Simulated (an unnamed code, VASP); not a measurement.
# Two plane-wave programs on KMo2

```
CELL_PARAMETERS angstrom
0.00000 3.17715 3.17715
3.17715 0.00000 3.17715
3.17715 3.17715 0.00000
ATOMIC_POSITIONS crystal
K 0.00000 0.00000 0.00000
Mo 0.25000 0.25000 0.25000
Mo 0.75000 0.75000 0.75000
```

Change from the starting cell: species swapped into the Al2Pt type (Fm-3m, No. 225).

Alike in both runs: functional PBE; k mesh 12 × 12 × 12; occupations gaussian, width 0.1 eV; no spin polarisation.

The unnamed code relaxed the structure, and its values are those at the end. VASP's run is a single point on that final structure, the one shown.

```csv
,VASP,unnamed code
version,VASP 6.6.1,unnamed code
potentials or method,"VASP PAW PBE potentials, release 64 (K_sv, Mo_sv)","scalar-relativistic, plane waves, PAW"
plane-wave cutoff (eV),520,420
valence electrons in the cell,37,37
```

```csv
,VASP,unnamed code,unnamed code less VASP
gap on the k mesh at the Fermi level (eV),none,none,-
pressure (GPa),0.5,0.0,-0.54
```

A gap of «none» marks a metal or a gap that the smearing closes.

Run times:

- unnamed code: 19 s of wall time on 1 thread of an Arm Neoverse V1, started by `dft run input.yaml --threads 1 --pin off --max-ram 2048MiB --backend cpu --events-out ev --progress --plain --runs-dir out`.

Each time is that of a single run on a host shared with other jobs, which can slow it. The unnamed code's time covers its whole relaxation, of 3 steps. The unnamed code was a development build. These times show the scale of the cost.
